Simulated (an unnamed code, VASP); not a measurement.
# Two plane-wave programs on AlGa2

```xyz
3
Lattice="4.4007 0.0000 0.0000 -2.2004 3.8111 0.0000 0.0000 0.0000 3.0778" Properties=species:S:1:pos:R:3 pbc="T T T"
Al    0.0000    0.0000    0.0000
Ga    0.0000    2.5408    1.2927
Ga    2.2004    1.2704    1.7851
```

Change from the starting cell: species swapped into the TmCd2 type (P-3m1, No. 164).

Alike in both runs: task single point; functional PBE; k mesh 6 × 6 × 6; occupations gaussian, width 0.1 eV; no spin polarisation.

```csv
,VASP,unnamed code
version,VASP 6.6.1,unnamed code
potentials or method,"VASP PAW PBE potentials, release 64 (Al, Ga_d)","scalar-relativistic, plane waves, PAW"
plane-wave cutoff (eV),520,420
valence electrons in the cell,29,29
```

The unnamed code gave:

```
gap on the k mesh at the Fermi level (eV)                     : none
pressure (GPa)                                                : 4.9
traceless stress, the component that is largest in VASP (GPa) : -6.10
rms of the force components (eV/Å)                            : 0.079
```

Estimate VASP's values.

gap on the k mesh at the Fermi level (eV): none; pressure (GPa): 4.9; traceless stress, the component that is largest in VASP (GPa): -6.15; rms of the force components (eV/Å): 0.081.

Atom by atom the forces differ by 0.002 eV/Å (rms over components). A gap of «none» marks a metal or a gap that the smearing closes.

How long it took:

|  | VASP | unnamed code |
| --- | --- | --- |
| wall time | not given | 1.7 s |
| run on | 1 core | 1 thread |
| processor | AMD EPYC 9755 | AMD EPYC 7R43 (Zen 3) |
| launch command | `mpirun -np 1 vasp_std > vasp.out` | `dft run input.yaml --threads 1 --pin off --max-ram 2560MiB --backend cpu --events-out ev --progress --plain --runs-dir out` |

Each time is that of a single run on a shared host, so it is rough. A run may also have computed things that aren't shown. The unnamed code was a development build. These times show the scale of the cost.
